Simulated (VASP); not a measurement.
Br, 3 atoms in the cell. Symmetry: P6/mmm, No. 191, hexagonal system. The conventional cell has a = 4.868 Å, b = 4.868 Å, c = 2.476 Å, α = 90.00°, β = 90.00°, γ = 120.00°. Br (site symmetry 6/mmm) has 14 Br at 2.48 to 3.07 Å within 3.3 Å. Within 3.3 Å of Br (site symmetry -6m2) lie 11 Br at 2.48 to 3.07 Å. 

| Item | Value |
| --- | --- |
| Program | VASP 6.6.1 |
| Task | single point |
| Functional | PBE |
| Potentials or basis | VASP PAW PBE potentials, release 64 (Br) |
| Cutoff | 500 eV |
| k mesh | 8 × 8 × 11 |
| Occupations | fermi-dirac, width 0.08 eV |
| Spin | no spin polarisation |
| Dipole correction | no |
| Further INCAR settings | ALGO = Normal; EDIFF = 1e-06; NBANDS = 18 |

Potentials or basis: VASP PAW PBE potentials, release 64 (Br).

The run is started by

```console
$ cat potpaw_PBE.64/Br/POTCAR > POTCAR
$ mpirun -np 1 vasp_std > vasp.out
```

Hardware: 1 thread of Intel Xeon 8481C (shared host).

Problem. How long does it take, and how much memory?

Solution. It took 29 s on 1 thread of Intel Xeon 8481C, with other jobs on the host, peak memory 0.18 GiB. Counts: scf iterations 12, k points 60.
